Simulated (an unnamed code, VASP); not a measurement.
## CdSe in VASP and in the unnamed code

INCAR

```
SYSTEM = CdSe
PREC = Accurate
ENCUT = 600
EDIFF = 1E-6
ISMEAR = -1
SIGMA = 0.08
LREAL = .FALSE.
LASPH = .TRUE.
NELM = 80
ALGO = Normal
ISIF = 3
LWAVE = .FALSE.
LCHARG = .FALSE.
GGA = PE
IBRION = 2
NSW = 60
EDIFFG = -0.005
```

File KPOINTS:

```
Automatic mesh
0
G
  13 13 13
  0 0 0
```

File POSCAR:

```
CdSe
1.0
    0.0000000000      2.6892810254      2.6892810254
    2.6892810254      0.0000000000      2.6892810254
    2.6892810254      2.6892810254      0.0000000000
Cd Se
1 1
Direct
    0.0000000000      0.0000000000      0.0000000000
    0.5000000000      0.5000000000      0.5000000000
```

Input for the unnamed code:

```yaml
crystal:
  lattice:
    - [0.0, 2.6892810254, 2.6892810254]
    - [2.6892810254, 0.0, 2.6892810254]
    - [2.6892810254, 2.6892810254, 0.0]
  atoms:
    - { symbol: Cd, position: [0.0, 0.0, 0.0] }
    - { symbol: Se, position: [0.5, 0.5, 0.5] }
kpoints:
  mp_grid: { grid: [13, 13, 13] }
scf:
  occupations: { method: fermi_dirac, width: 0.08 }
hamiltonian:
  xc: pbe
  pseudopotentials: { kind: paw }
output:
  forces: true
  stress: true
relax:
  f_tol: 0.005
  max_steps: 40
  cell: {}
```

Alike in both runs: task relaxation of cell and atoms; functional PBE; k mesh 13 × 13 × 13; occupations fermi-dirac, width 0.08 eV; no spin polarisation.

```csv
,VASP,unnamed code
version,VASP 6.6.1,unnamed code
potentials or method,"VASP PAW PBE potentials, release 64 (Cd, Se)","PAW with the unnamed code's default frozen-core files, scalar-relativistic"
plane-wave cutoff (eV),600,420
valence electrons in the cell,18,36
```

The unnamed code gave:

```
relaxed volume (Å³/atom)                                     : 23.62
relaxed cell length with the largest relative difference (Å) : 4.058
```

Problem. What did VASP give for the same quantities?

Solution. Relaxed volume (Å³/atom): 23.74; relaxed cell length with the largest relative difference (Å): 4.065.

VASP's potentials hold 18 valence electrons a cell and the unnamed code's 36, so a difference there can come from the potentials and not from the codes.

Noted on VASP's run: the volume moved by over 15 %.

How long it took:

|  | VASP | unnamed code |
| --- | --- | --- |
| wall time | not given | 15 s |
| run on | 1 core | 1 thread |
| processor | Intel Xeon Platinum 8559C (Emerald Rapids) | Intel Xeon Platinum 8488C (Sapphire Rapids) |
| launch command | `mpirun -np 1 vasp_std > vasp.out` | `dft run input.yaml --threads 1 --pin off --max-ram 3584MiB --backend cpu --events-out ev --progress --plain --runs-dir out` |

Each time is that of a single run on a host shared with other jobs, which can slow it. The unnamed code's time covers its whole relaxation, of 5 steps. The unnamed code was a development build. These times show the scale of the cost.
